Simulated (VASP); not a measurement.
# K8NaZn7F24 (a cell with a defect): single point with PBEsol

System: K8NaZn7F24 (a cell with a defect).

```
CELL_PARAMETERS angstrom
8.10453 0.00000 0.00000
0.00000 8.10453 0.00000
0.00000 0.00000 8.10453
ATOMIC_POSITIONS crystal
K 0.00466 0.00337 0.00390
K 0.00463 0.00353 0.49560
K 0.00448 0.49523 0.00381
K 0.00441 0.49500 0.49551
K 0.49632 0.00325 0.00374
K 0.49616 0.00337 0.49565
K 0.49632 0.49517 0.00368
K 0.49619 0.49494 0.49557
Na 0.25019 0.24918 0.24971
Zn 0.25024 0.24932 0.74978
Zn 0.25057 0.74932 0.24967
Zn 0.25055 0.74928 0.74967
Zn 0.75032 0.24925 0.25001
Zn 0.75029 0.24895 0.75005
Zn 0.75055 0.74927 0.24973
Zn 0.75060 0.74899 0.74971
F 0.25247 0.24910 0.98583
F 0.24788 0.24968 0.51375
F 0.25141 0.75013 0.99599
F 0.25027 0.74892 0.50337
F 0.74812 0.24866 0.99651
F 0.75243 0.24929 0.50355
F 0.75022 0.74927 0.99854
F 0.75126 0.74842 0.50106
F 0.98633 0.24907 0.24807
F 0.99671 0.24972 0.75219
F 0.99686 0.75039 0.24876
F 0.99930 0.74856 0.75026
F 0.51439 0.24999 0.25206
F 0.50392 0.24862 0.74756
F 0.50431 0.74868 0.24974
F 0.50186 0.74963 0.74915
F 0.25139 0.98542 0.25070
F 0.25006 0.99558 0.74931
F 0.24967 0.51333 0.24931
F 0.25101 0.50301 0.75010
F 0.74996 0.99562 0.25071
F 0.75097 0.99766 0.74986
F 0.75120 0.50290 0.24990
F 0.74984 0.50040 0.75056
```

- Program: VASP 6.6.1
- Task: single point
- Functional: PBEsol
- Potentials or basis: VASP PAW PBE potentials, release 64 (K_sv, Na_pv, Zn, F)
- Cutoff: 520 eV
- k mesh: 1 × 1 × 1, shifted
- Occupations: fermi-dirac, width 0.05 eV
- Spin: no spin polarisation
- Dipole correction: no
- Charge: -1
- Further INCAR settings: LREAL = Auto; ALGO = Normal; EDIFF = 1e-06; NBANDS = 192; ISYM = 0; NELECT = 332.0

```yaml
Largest_force: 0.104 eV/Å
```

Forces in eV/Å, atoms in the order of the input:
```
K    0.002  0.000  0.005
K    0.001 -0.004 -0.003
K    0.003 -0.002  0.003
K    0.003  0.002 -0.003
K    0.000 -0.001  0.007
K   -0.002 -0.002 -0.005
K    0.000 -0.002  0.007
K    0.001  0.002 -0.002
Na   0.011  0.010  0.003
Zn   0.004  0.000  0.002
Zn  -0.001  0.008  0.002
Zn   0.000  0.002  0.000
Zn   0.003  0.002  0.000
Zn   0.002  0.010 -0.006
Zn  -0.001 -0.001  0.005
Zn  -0.005  0.004  0.006
F    0.001 -0.005  0.084
F    0.003  0.001 -0.088
F   -0.007 -0.004  0.021
F   -0.003 -0.001 -0.018
F    0.000 -0.001 -0.001
F    0.003  0.002  0.005
F   -0.002  0.003  0.002
F    0.000  0.003 -0.006
F    0.094 -0.007 -0.006
F    0.007 -0.001  0.001
F    0.024 -0.002  0.006
F    0.008  0.000  0.000
F   -0.104  0.000  0.000
F   -0.009 -0.001 -0.001
F   -0.024  0.000  0.007
F   -0.005  0.001 -0.002
F   -0.001  0.081 -0.006
F   -0.002  0.026  0.001
F    0.000 -0.095 -0.001
F   -0.003 -0.022  0.002
F   -0.003  0.016 -0.007
F    0.002  0.016 -0.004
F   -0.002 -0.013 -0.006
F    0.000 -0.025 -0.003
```

Levels at points of the mesh, in eV from the Fermi level:
| k point | band 162 | band 163 | band 164 | band 165 | band 166 | band 167 | band 168 | band 169 | band 170 | band 171 |
| --- | --- | --- | --- | --- | --- | --- | --- | --- | --- | --- |
| (0.25, 0.25, 0.25) | -1.58 | -1.58 | -1.51 | -1.34 | -1.34 | 3.63 | 5.12 | 5.13 | 5.46 | 6.22 |

It took 7.5 min on 1 thread of Intel(R) Xeon(R) 6975P-C (Granite Rapids) (shared host), peak memory 0.65 GiB.

Caveat: the cell carries a net charge on a neutralising background, which shifts energy and pressure; the cell is charged against a uniform background, so pressure and absolute levels hang on convention; the PAW data sets were made with another functional, which shifts forces and pressure a little.
